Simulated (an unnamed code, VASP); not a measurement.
# BeTe in VASP and in the unnamed code

File POSCAR:

```
BeTe
1.0
    0.0000000000      2.8364345078      2.8003884957
    2.8364345078      0.0000000000      2.8003884957
    2.8364345078      2.8364345078      0.0000000000
Be Te
1 1
Direct
    0.0000000000      0.0000000000      0.0000000000
    0.2500000000      0.2500000000      0.2500000000
```

The input INCAR.step1:

```
SYSTEM = BeTe
PREC = Accurate
ENCUT = 580
ISMEAR = 0
SIGMA = 0.02
LREAL = .FALSE.
LASPH = .TRUE.
NELM = 120
GGA = PE
ALGO = Normal
EDIFF = 1E-5
LWAVE = .TRUE.
LCHARG = .FALSE.
GGA_COMPAT = .FALSE.
IBRION = 2
EDIFFG = -0.01
NELMIN = 4
NSW = 100
```

Contents of INCAR.step2:

```
SYSTEM = BeTe
PREC = Accurate
ENCUT = 580
EDIFF = 1E-7
ISMEAR = 0
SIGMA = 0.02
LREAL = .FALSE.
LASPH = .TRUE.
NELM = 120
ALGO = Normal
ISIF = 2
LWAVE = .FALSE.
LCHARG = .FALSE.
METAGGA = R2SCAN
LMIXTAU = .TRUE.
IBRION = 2
NSW = 60
EDIFFG = -0.002
ISTART = 1
GGA_COMPAT = .FALSE.
NELMIN = 4
```

The input KPOINTS:

```
regular mesh
0
G
  8 8 8
  0 0 0
```

Input for the unnamed code:

```yaml
crystal:
  lattice:
    - [0.0, 2.8364345078, 2.8003884957]
    - [2.8364345078, 0.0, 2.8003884957]
    - [2.8364345078, 2.8364345078, 0.0]
  atoms:
    - { symbol: Be, position: [0.0, 0.0, 0.0] }
    - { symbol: Te, position: [0.25, 0.25, 0.25] }
basis:
  ecutwfc: 500
kpoints:
  mp_grid: { grid: [8, 8, 8] }
hamiltonian:
  xc: r2scan
  pseudopotentials: { kind: paw, paw: { folder: soft_1 } }
scf:
  occupations: { method: gaussian, width: 0.02 }
output:
  forces: true
  stress: true
  eigenvalues: true
relax:
  adjacent_minimum: "off"
  f_tol: 0.002
  max_steps: 40
```

Change from the starting cell: strained cell.

Alike in both runs: task relaxation of the atoms; functional r2SCAN; k mesh 8 × 8 × 8; occupations gaussian, width 0.02 eV; no spin polarisation.

|  | VASP | unnamed code |
| --- | --- | --- |
| version | VASP 6.6.1 | unnamed code |
| potentials or method | VASP PAW PBE potentials, release 64 (Be, Te) | scalar-relativistic, plane waves, PAW |
| plane-wave cutoff (eV) | 580 | 500 |
| valence electrons in the cell | 8 | 18 |

|  | VASP | unnamed code | unnamed code less VASP |
| --- | --- | --- | --- |
| gap on the k mesh at the Fermi level, each at its own relaxed structure (eV) | 2.25 | 2.26 | +0.009 |

VASP's potentials were made for PBE, not for r2SCAN. VASP's potentials hold 8 valence electrons a cell and the unnamed code's 18, so a difference there can come from the potentials and not from the codes. The unnamed code's warnings: stress scf threshold loose.

Neither program's run includes spin-orbit coupling. Noted on VASP's run: the relaxation stopped at its first step, so nothing moved.

Run times:

|  | VASP | unnamed code |
| --- | --- | --- |
| wall time | not given | 4 s |
| run on | 1 core | 4 threads |
| processor | Intel Xeon 8259CL | Arm Neoverse V2 |
| launch command | `mpirun -np 1 vasp_std > vasp.out` | `dft run input.yaml --threads 4 --pin off --max-ram 10240MiB --backend cpu --events-out ev --progress --plain --runs-dir out` |

Each time is that of a single run on a host shared with other jobs, which can slow it. The unnamed code's time covers its whole relaxation. The unnamed code was a development build.
